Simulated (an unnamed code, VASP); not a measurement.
Two plane-wave programs on In3Se

File INCAR:

```
SYSTEM = In3Se
PREC = Accurate
ENCUT = 520
EDIFF = 1E-7
ISMEAR = 0
SIGMA = 0.15
LREAL = .FALSE.
LASPH = .TRUE.
NELM = 100
ALGO = Normal
ISIF = 2
LWAVE = .FALSE.
LCHARG = .FALSE.
GGA = PS
IVDW = 12
NBANDS = 30
```

Contents of KPOINTS:

```
Automatic mesh
0
G
  10 10 10
  0 0 0
```

POSCAR

```
In3Se
1.0
    4.5265987020      0.0000000000      0.0000000000
    0.0000000000      4.5265987020      0.0000000000
    0.0000000000      0.0000000000      4.6180359957
In Se
3 1
Direct
    0.0000000000      0.5000000000      0.5000000000
    0.5000000000      0.0000000000      0.5000000000
    0.5000000000      0.5000000000      0.0000000000
    0.0000000000      0.0000000000      0.0000000000
```

Input for the unnamed code:

```yaml
crystal:
  lattice:
    - [4.526598702, 0.0, 0.0]
    - [0.0, 4.526598702, 0.0]
    - [0.0, 0.0, 4.6180359957]
  atoms:
    - { symbol: In, position: [0.0, 0.5, 0.5] }
    - { symbol: In, position: [0.5, 0.0, 0.5] }
    - { symbol: In, position: [0.5, 0.5, 0.0] }
    - { symbol: Se, position: [0.0, 0.0, 0.0] }
basis:
  ecutwfc: 420
kpoints:
  mp_grid: { grid: [10, 10, 10] }
hamiltonian:
  xc: pbesol
  pseudopotentials: { kind: paw, paw: { folder: soft_1 } }
  dispersion: d3bj
scf:
  occupations: { method: gaussian, width: 0.15 }
output:
  forces: true
  stress: true
  eigenvalues: true
```

Alike in both runs: task single point; functional PBEsol; dispersion D3(BJ); k mesh 10 × 10 × 10; occupations gaussian, width 0.15 eV; no spin polarisation.

```csv
,VASP,unnamed code
version,VASP 6.6.1,unnamed code
potentials or method,"VASP PAW PBE potentials, release 64 (In_d, Se)","scalar-relativistic, plane waves, PAW"
plane-wave cutoff (eV),520,420
valence electrons in the cell,45,55
```

```tsv
	VASP	unnamed code	unnamed code less VASP
gap on the k mesh at the Fermi level (eV)	none	none	-
pressure (GPa)	1.1	1.1	-0.01
```

VASP's potentials were made for PBE, not for PBEsol, and the unnamed code warns of the same on its side. A gap of «none» marks a metal or a gap that the smearing closes. VASP's potentials hold 45 valence electrons a cell and the unnamed code's 55, so a difference there can come from the potentials and not from the codes.

Cost of the runs:

- unnamed code: 5.8 s of wall time on 2 threads of an Intel Xeon 6975P-C (Granite Rapids), started by `dft run input.yaml --threads 2 --pin off --max-ram 4096MiB --backend cpu --events-out ev --progress --plain --runs-dir out`.

Each run was timed once on a host shared with other jobs, which can slow it. A time includes anything else that the run computed. The unnamed code was a development build. These times show the scale of the cost.
